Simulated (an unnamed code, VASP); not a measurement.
# Zn2Ga2O3: VASP beside the unnamed code

```
Zn Ga O
1.0
     5.87183    0.00000    0.00000
     0.00000    3.63420    2.78227
     0.00000   -3.63420    2.78227
Zn Ga O
2 2 3
Cartesian
  0.0000 -1.4186 2.7873
  0.0000 1.4186 2.7873
  1.3609 0.0000 5.0046
  4.5109 0.0000 5.0046
  1.3496 0.0000 3.1390
  4.5222 0.0000 3.1390
  2.9359 0.0000 0.3171
```

Alike in both runs: functional PBE; k mesh 2 × 3 × 3; occupations gaussian, width 0.15 eV; no spin polarisation.

The unnamed code relaxed the structure, and its values are those at the end. VASP's run is a single point on that final structure, the one shown.

```csv
,VASP,unnamed code
version,VASP 6.6.1,unnamed code
potentials or method,"VASP PAW PBE potentials, release 64 (Zn, Ga_d, O)","scalar-relativistic, plane waves, PAW"
plane-wave cutoff (eV),520,420
valence electrons in the cell,68,68
```

The unnamed code gave:

* gap on the k mesh at the Fermi level (eV): none
* pressure (GPa): 0.2
* rms of the force components (eV/Å): 0.011

What did VASP give for the same quantities?

gap on the k mesh at the Fermi level (eV): none; pressure (GPa): 0.6; rms of the force components (eV/Å): 0.052.

A gap of «none» marks a metal or a gap that the smearing closes.

The k mesh is coarse, so the values compare programs but aren't converged.

Time and hardware:

- unnamed code: 98 s of wall time on 1 thread of an Intel Xeon at 2.7 GHz, started by `dft run input.yaml --threads 1 --pin off --max-ram 2560MiB --backend cpu --events-out ev --progress --plain --runs-dir out`.

Each time is that of a single run on a shared host, so it is rough. The unnamed code's time covers its whole relaxation, of 16 steps. The unnamed code was a development build.
